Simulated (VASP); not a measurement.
# CdS (Greenockite) (P6_3mc) in VASP: notebook

The runs below take CdS (Greenockite) through single point, with PBE.

All numbers are computed with VASP 6.6.1; they aren't measurements. Logs are shortened: lines on timing, memory, paths and dates and some standing lists are left out, and cuts for length are marked.

### Step 1. The cell of the first run

The structure is hexagonal, space group P6_3mc (No. 186). Conventional cell: a = 4.165 Å, b = 4.165 Å, c = 6.766 Å, α = 90.00°, β = 90.00°, γ = 120.00°. Cd (site symmetry 3m) has 4 S at 2.54 to 2.55 Å within 3.4 Å. S (site symmetry 3m) has 4 Cd at 2.54 to 2.55 Å within 3.4 Å.

### Step 2. Single point, PBE

INCAR reads:

```
SYSTEM = CdS
  PREC = Accurate
  ENCUT = 500
  EDIFF = 1E-6
  ISMEAR = 0
  SIGMA = 0.01
  LREAL = .FALSE.
  LASPH = .TRUE.
  NELM = 120
  ALGO = Normal
  ISIF = 2
  LWAVE = .FALSE.
  LCHARG = .FALSE.
  GGA = PE
  NBANDS = 26
  GGA_COMPAT = .FALSE.
```

KPOINTS reads:

```
Automatic mesh
0
G
  6 6 2
  0 0 0
```

POSCAR reads:

```
CdS
1.0
    4.1646212284      0.0000000000      0.0000000000
   -2.0823106142      3.6066677809      0.0000000000
    0.0000000000      0.0000000000      6.7659754677
Cd S
2 2
Direct
    0.3333333333      0.6666666667     -0.0009650866
    0.6666666667      0.3333333333      0.4990349134
    0.3333333333      0.6666666667      0.3759650866
    0.6666666667      0.3333333333      0.8759650866
```

Potentials or basis: VASP PAW PBE potentials, release 64 (Cd, S).

On the command line:

```console
$ cat potpaw_PBE.64/Cd/POTCAR potpaw_PBE.64/S/POTCAR > POTCAR
$ mpirun -np 1 vasp_std > vasp.out
```

OUTCAR:

```text
SYSTEM = CdS
   PREC = Accurate
   ENCUT = 500
   EDIFF = 1E-6
   ISMEAR = 0
   LREAL = .FALSE.
   LASPH = .TRUE.
   NELM = 120
   ISIF = 2
   GGA = PE

 ion  position               nearest neighbor table
   1  0.333  0.667  0.999-   4 2.54   4 2.54   4 2.54   3 2.55
   2  0.667  0.333  0.499-   3 2.54   3 2.54   3 2.54   4 2.55
   3  0.333  0.667  0.376-   2 2.54   2 2.54   2 2.54   1 2.55
   4  0.667  0.333  0.876-   1 2.54   1 2.54   1 2.54   2 2.55

  LATTYP: Found a hexagonal cell.
 ALAT       =     4.1646212284
 C/A-ratio  =     1.6246316523

  Lattice vectors:

 A1 = (   4.1646212284,   0.0000000000,   0.0000000000)
 A2 = (  -2.0823106142,   3.6066677809,   0.0000000000)
 A3 = (   0.0000000000,   0.0000000000,   6.7659754677)

Analysis of symmetry for initial positions (statically):
=====================================================================
 Subroutine PRICEL returns:
 Original cell was already a primitive cell.

 Routine SETGRP: Setting up the symmetry group for a
 hexagonal supercell.

 Subroutine GETGRP returns: Found 12 space group operations
 (whereof  6 operations were pure point group operations)
 out of a pool of 24 trial point group operations.

The static configuration has the point symmetry C_3v.
 The point group associated with its full space group is C_6v.

Analysis of symmetry for dynamics (positions and initial velocities):
=====================================================================
 Subroutine PRICEL returns:
 Original cell was already a primitive cell.

 Routine SETGRP: Setting up the symmetry group for a
 hexagonal supercell.

 Subroutine GETGRP returns: Found 12 space group operations
 (whereof  6 operations were pure point group operations)
 out of a pool of 24 trial point group operations.

The dynamic configuration has the point symmetry C_3v.
 The point group associated with its full space group is C_6v.

 Subroutine INISYM returns: Found 12 space group operations
 (whereof  6 operations are pure point group operations),
 and found     1 'primitive' translations

----------------------------------------------------------------------------------------

                                     Primitive cell

  volume of cell :     101.6277

  direct lattice vectors                    reciprocal lattice vectors
     4.164621228  0.000000000  0.000000000     0.240117875  0.138632120  0.000000000
    -2.082310614  3.606667781  0.000000000     0.000000000  0.277264240  0.000000000
     0.000000000  0.000000000  6.765975468     0.000000000  0.000000000  0.147798348

  length of vectors
     4.164621228  4.164621228  6.765975468     0.277264240  0.277264240  0.147798348

  position of ions in fractional coordinates (direct lattice)
     0.333333333  0.666666667  0.999034913
     0.666666667  0.333333333  0.499034913
     0.333333333  0.666666667  0.375965087
     0.666666667  0.333333333  0.875965087

  ion indices of the primitive-cell ions
   primitive index   ion index
                 1           1
                 2           2
                 3           3
                 4           4

----------------------------------------------------------------------------------------

 KPOINTS: Automatic mesh

Automatic generation of k-mesh.
 Grid dimensions read from file:
 generate k-points for:    6    6    2

 Generating k-lattice:

  Cartesian coordinates                     Fractional coordinates (reciprocal lattice)
     0.040019646  0.023105353  0.000000000     0.166666667  0.000000000  0.000000000
     0.000000000  0.046210707  0.000000000     0.000000000  0.166666667  0.000000000
     0.000000000  0.000000000  0.073899174     0.000000000  0.000000000  0.500000000

  Length of vectors
     0.046210707  0.046210707  0.073899174

  Shift w.r.t. Gamma in fractional coordinates (k-lattice)
     0.000000000  0.000000000  0.000000000

 Subroutine IBZKPT returns following result:
 ===========================================

 Found     14 irreducible k-points:

 Following reciprocal coordinates:
            Coordinates               Weight
  0.000000  0.000000  0.000000      1.000000
  0.166667 -0.000000  0.000000      6.000000
  0.333333  0.000000  0.000000      6.000000
  0.500000  0.000000  0.000000      3.000000
  0.166667  0.166667  0.000000      6.000000
  0.333333  0.166667  0.000000     12.000000
  0.333333  0.333333  0.000000      2.000000
  0.000000  0.000000  0.500000      1.000000
  0.166667 -0.000000  0.500000      6.000000
  0.333333  0.000000  0.500000      6.000000
  0.500000  0.000000  0.500000      3.000000
  0.166667  0.166667  0.500000      6.000000
  0.333333  0.166667  0.500000     12.000000
  0.333333  0.333333  0.500000      2.000000
   k-points           NKPTS =     14   k-points in BZ     NKDIM =     14   number of bands    NBANDS=     26
   number of dos      NEDOS =    301   number of ions     NIONS =      4
   total plane-waves  NPLWV =  45000
   dimension x,y,z NGX =    30 NGY =   30 NGZ =   50
   dimension x,y,z NGXF=    60 NGYF=   60 NGZF=  100
   ions per type =               2   2
   NGX,Y,Z   is equivalent  to a cutoff of  11.98, 11.98, 12.29 a.u.
   NGXF,Y,Z  is equivalent  to a cutoff of  23.95, 23.95, 24.57 a.u.
 SYSTEM =  CdS
   PREC   = accura    normal or accurate (medium, high low for compatibility)
   ISTART =      0    job   : 0-new  1-cont  2-samecut
   ICHARG =      2    charge: 1-file 2-atom 10-const
   ISPIN  =      1    spin polarized calculation?
   LNONCOLLINEAR =      F non collinear calculations
   LSORBIT =      F    spin-orbit coupling
   LASPH  =      T    aspherical Exc in radial PAW
   ENCUT  =  500.0 eV  36.75 Ry    6.06 a.u.   7.59  7.59 12.34*2*pi/ulx,y,z
   NELM   =    120;   NELMIN=  2; NELMDL= -5     # of ELM steps
   EDIFF  = 0.1E-05   stopping-criterion for ELM
   LREAL  =      F    real-space projection
   EDIFFG = 0.1E-04   stopping-criterion for IOM
   NSW    =      0    number of steps for IOM
   IBRION =     -1    ionic relax: 0-MD 1-quasi-New 2-CG
   NFREE  =      0    steps in history (QN), initial steepest desc. (CG)
   ISIF   =      2    stress and relaxation
   ISYM   =      2    0-nonsym 1-usesym 2-fastsym
   POTIM  = 0.5000    time-step for ionic-motion
   TEBEG  =    0.0;   TEEND  =   0.0 temperature during run
   PSTRESS=    0.0 pullay stress
   NELECT =      36.0000    total number of electrons
   NUPDOWN=      -1.0000    fix difference up-down
   EMIN   =  10.00;   EMAX   =-10.00  energy-range for DOS
   EFERMI =   0.00;   METHOD = LEGACY
   ISMEAR =     0;   SIGMA  =   0.01  broadening in eV -4-tet -1-fermi 0-gaus
   EFERMI_NEDOS =   21; number of points for ismear=-14 and -15
   IALGO  =     38    algorithm
   IMIX   =      4    mixing-type and parameters
     AMIX     =   0.40;   BMIX     =  1.00
     AMIX_MAG =   1.60;   BMIX_MAG =  1.00
  volume/ion in A,a.u.               =      25.41       171.45
  Fermi-wavevector in a.u.,A,eV,Ry     =   1.158346  2.188957 18.255828  1.341765
  Thomas-Fermi vector in A             =   2.294949
   LORBIT       =      0    0 simple, 1 ext, 2 COOP (PROOUT), +10 PAW based schemes
   GGA     = PE    functional components
   LHFCALC =     F    Hartree Fock is set to
   AEXX    =    0.0000 exact exchange contribution
   IVDW    =     0    specifies the selected vdW correction
   LEPSILON=     F    determine dielectric tensor
   LRPA    =     F    only Hartree local field effects (RPA)
 non-spin polarized calculation
 Gauss-broadening in eV      SIGMA  =   0.01
  energy-cutoff  :      500.00
  volume of cell :      101.63
 maximum number of plane-waves:      2610
   NGX = 15   NGY = 15   NGZ = 25

 number of electron      35.9999970 magnetization

 Free energy of the ion-electron system (eV)
  ---------------------------------------------------
  ext. energy  EPLUGINS =         0.00000000
  ---------------------------------------------------
  free energy    TOTEN  =       -12.28026875 eV

  energy without entropy =      -12.28026875  energy(sigma->0) =      -12.28026875

 E-fermi :   1.1912     XC(G=0):  -9.0320

 val. band max:        1.1096424131   @ k =   0.0000   0.0000   0.0000
 cond. band min:       2.2843835862   @ k =   0.0000   0.0000   0.0000
 fundamental gap:      1.1747411731
 Fermi energy:         1.1912455172

 k-point     1 :       0.0000    0.0000    0.0000
  band No.  band energies     occupation
      1     -11.1174      2.00000
      2     -10.7068      2.00000
      3      -6.5130      2.00000
      4      -6.5086      2.00000
      5      -6.5086      2.00000
      6      -6.4292      2.00000
[... 18 lines left out ...]
     25       8.6778      0.00000
     26       8.7644      0.00000

 k-point     2 :       0.1667   -0.0000    0.0000
  band No.  band energies     occupation
      1     -11.0272      2.00000
      2     -10.6681      2.00000
      3      -6.4840      2.00000
      4      -6.4729      2.00000
      5      -6.4367      2.00000
      6      -6.3832      2.00000
[... 18 lines left out ...]
     25       8.6231      0.00000
     26       9.2423      0.00000

 k-point     3 :       0.3333    0.0000    0.0000
  band No.  band energies     occupation
      1     -10.8324      2.00000
      2     -10.6035      2.00000
      3      -6.4330      2.00000
      4      -6.4181      2.00000
      5      -6.2983      2.00000
      6      -6.2755      2.00000
[... 18 lines left out ...]
     25       9.4376      0.00000
     26       9.8899      0.00000

 k-point     4 :       0.5000    0.0000    0.0000
  band No.  band energies     occupation
      1     -10.7173      2.00000
      2     -10.5887      2.00000
      3      -6.4180      2.00000
      4      -6.4012      2.00000
      5      -6.2271      2.00000
      6      -6.2227      2.00000
[... 18 lines left out ...]
     25       9.4867      0.00000
     26      11.1708      0.00000
[... 206 lines left out ...]
      1     -10.7425      2.00000
      2     -10.7425      2.00000
      3      -6.3901      2.00000
      4      -6.3901      2.00000
      5      -6.3647      2.00000
      6      -6.3647      2.00000
[... 18 lines left out ...]
     25       9.0964      0.00000
     26       9.0964      0.00000

 k-point    13 :       0.3333    0.1667    0.5000
  band No.  band energies     occupation
      1     -10.6440      2.00000
      2     -10.6440      2.00000
      3      -6.3631      2.00000
      4      -6.3631      2.00000
      5      -6.3185      2.00000
      6      -6.3185      2.00000
[... 18 lines left out ...]
     25       9.5583      0.00000
     26       9.5583      0.00000

 k-point    14 :       0.3333    0.3333    0.5000
  band No.  band energies     occupation
      1     -10.6124      2.00000
      2     -10.6124      2.00000
      3      -6.3337      2.00000
      4      -6.3337      2.00000
      5      -6.3181      2.00000
      6      -6.3181      2.00000
[... 18 lines left out ...]
     25      10.4443      0.00000
     26      10.4443      0.00000

------------------------ aborting loop because EDIFF is reached ----------------------------------------

  FORCE on cell =-STRESS in cart. coord.  units (eV):
  Direction    XX          YY          ZZ          XY          YZ          ZX
  --------------------------------------------------------------------------------------
  -------------------------------------------------------------------------------------
  Total        1.0511704      1.0511704      1.0772754      0.0000000      0.0000000      0.0000000
  in kB       16.5718738     16.5718738     16.9834240      0.0000000      0.0000000      0.0000000
  external PRESSURE =      16.7090572 kB  Pullay stress =       0.0000000 kB

 VOLUME and BASIS-vectors are now :
 -----------------------------------------------------------------------------
  energy-cutoff  :      500.00
  volume of cell :      101.63
      direct lattice vectors                 reciprocal lattice vectors
     4.164621228  0.000000000  0.000000000     0.240117875  0.138632120  0.000000000
    -2.082310614  3.606667781  0.000000000     0.000000000  0.277264240  0.000000000
     0.000000000  0.000000000  6.765975468     0.000000000  0.000000000  0.147798348

 POSITION                                       TOTAL-FORCE (eV/Angst)
 -----------------------------------------------------------------------------------
     -0.00000      2.40445      6.75945        -0.000000     -0.000000      0.003169
      2.08231      1.20222      3.37646         0.000000      0.000000      0.003169
     -0.00000      2.40445      2.54377         0.000000      0.000000     -0.003169
      2.08231      1.20222      5.92676        -0.000000     -0.000000     -0.003169
 -----------------------------------------------------------------------------------
    total drift:                               -0.000000     -0.000000     -0.001878

  FREE ENERGIE OF THE ION-ELECTRON SYSTEM (eV)
  ---------------------------------------------------
  free  energy   TOTEN  =       -12.2802687543 eV

  energy  without entropy=      -12.2802687543  energy(sigma->0) =      -12.28026875
```

It took 28 s on 1 thread of Intel Xeon Platinum 8375C at 2.90GHz (Ice Lake), shared host; peak memory 0.2 GiB.

Results:

- Free energy: -12.2803 eV
- Pressure: 1.7 GPa
- Largest force: 0.003 eV/Å
- Band gap on the k mesh: 1.17 eV, direct

Forces in eV/Å, atoms in the order of the input:
```
Cd   0.000  0.000  0.003
Cd   0.000  0.000  0.003
S    0.000  0.000 -0.003
S    0.000  0.000 -0.003
```

Levels at points of the mesh, in eV from the valence-band top:
```tsv
k point	band 16	band 17	band 18	band 19	band 20	band 21
(0.00, 0.00, 0.00)	-0.04	0.00	0.00	1.17	2.76	6.48
(0.50, 0.00, 0.00)	-1.81	-1.24	-0.73	3.68	3.88	5.12
(0.00, 0.00, 0.50)	-0.38	-0.38	-0.38	2.81	2.81	6.17
(0.50, 0.00, 0.50)	-1.30	-1.27	-1.27	3.48	3.48	5.37
```

Caveat: the k points lie up to 0.46 Å⁻¹ apart.

### Step 3. Single point, PBE

INCAR reads:

```
PREC = Accurate
ENCUT = 500
EDIFF = 1E-6
ISMEAR = 0
SIGMA = 0.01
LREAL = F
LASPH = T
NELM = 120
ALGO = Normal
ISIF = 2
LWAVE = F
LCHARG = F
GGA = PE
NBANDS = 26
GGA_COMPAT = F
```

KPOINTS reads:

```
regular mesh
0
Gamma
  6 6 2
```

POSCAR is that of step 2.

Potentials or basis: VASP PAW PBE potentials, release 64 (Cd, S).

On the command line:

```console
$ cat potpaw_PBE.64/Cd/POTCAR potpaw_PBE.64/S/POTCAR > POTCAR
$ mpirun -np 1 vasp_std > vasp.out
```

It took 29 s on 1 thread of Intel Xeon Platinum 8375C at 2.90GHz (Ice Lake), shared host; peak memory 0.2 GiB.

It converged, with:

```
Free energy            : -12.2803 eV
Pressure               : 1.7 GPa
Largest force          : 0.003 eV/Å
Band gap on the k mesh : 1.17 eV, direct
```

Forces in eV/Å, atoms in the order of the input:
```
Cd   0.000  0.000  0.003
Cd   0.000  0.000  0.003
S    0.000  0.000 -0.003
S    0.000  0.000 -0.003
```

Levels at points of the mesh, in eV from the valence-band top:
```
           k point  band 14  band 15  band 16  band 17  band 18  band 19  band 20  band 21  band 22  band 23
(0.00, 0.00, 0.00)    -0.73    -0.73    -0.04     0.00     0.00     1.17     2.76     6.48     6.48     6.80
(0.50, 0.00, 0.00)    -3.44    -2.55    -1.81    -1.24    -0.73     3.68     3.88     5.12     6.35     7.04
(0.00, 0.00, 0.50)    -2.41    -0.38    -0.38    -0.38    -0.38     2.81     2.81     6.17     6.17     6.82
(0.50, 0.00, 0.50)    -4.03    -1.30    -1.30    -1.27    -1.27     3.48     3.48     5.37     5.37     7.87
```

Caveat: the k points lie up to 0.46 Å⁻¹ apart. PBE gaps usually lie below the measured ones, often by a third to a half.
